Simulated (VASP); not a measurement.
Here is a VASP 6.6.1 calculation.

INCAR

```
SYSTEM = Bi2Te3
ALGO = Normal ; DIPOL = 0.5 0.5 0.501
EDIFF = 1E-6 ; ENCUT = 520
GGA = PE ; IDIPOL = 3
ISIF = 2 ; ISMEAR = 0
LASPH = .True. ; LCHARG = .False.
LDIPOL = .True. ; LREAL = .False.
LWAVE = .False. ; NBANDS = 59
NELM = 80 ; PREC = Accurate
SIGMA = 0.1
```

KPOINTS

```
k-points
0
Gamma
  9 9 1
  0 0 0
```

POSCAR

```
Bi2Te3
1.0
    4.4715302975      0.0000000000      0.0000000000
   -2.2357651487      3.8724588314      0.0000000000
    0.0000000000      0.0000000000     32.8695775667
Bi Te
4 6
Direct
    0.3333333333      0.6666666667      0.2281745174
    0.6666666667      0.3333333333      0.2956808242
    0.0000000000      0.0000000000      0.5274211111
    0.3333333333      0.6666666667      0.5949274179
    0.0000000000      0.0000000000      0.3505202400
    0.3333333333      0.6666666667      0.4115840377
    0.6666666667      0.3333333333      0.4725788889
    0.6666666667      0.3333333333      0.6497668337
    0.0000000000      0.0000000000      0.7108306313
    0.3333333333      0.6666666667      0.7718254826
```

Potentials or basis: VASP PAW PBE potentials, release 64 (Bi_d, Te).

The run is started by

```sh
$ cat potpaw_PBE.64/Bi_d/POTCAR potpaw_PBE.64/Te/POTCAR > POTCAR
$ mpirun -np 1 vasp_std > vasp.out
```

**Question.** Estimate the band gap on the k mesh.

**Answer.** 0.01 eV (least direct gap 0.05 eV).

**Question.** What does it give for the largest force?

**Answer.** 1.329 eV/Å.

Forces on the atoms (eV/Å):
```
Bi   0.000  0.000  0.904
Bi   0.000  0.000 -1.329
Bi   0.000  0.000  0.927
Bi   0.000  0.000 -0.897
Te   0.000  0.000  0.619
Te   0.000  0.000  0.190
Te   0.000  0.000 -0.766
Te   0.000  0.000  0.784
Te   0.000  0.000  0.643
Te   0.000  0.000 -1.074
```

Caveat: the smearing spreads over this small gap; spin-orbit coupling is left out, which moves the levels of the heavy elements.

Cost: the PBE single point behind this (10 atoms in its input) took 16 min of wall time on one MPI rank of Intel Xeon Platinum 8488C (Sapphire Rapids). The host was shared with other jobs.
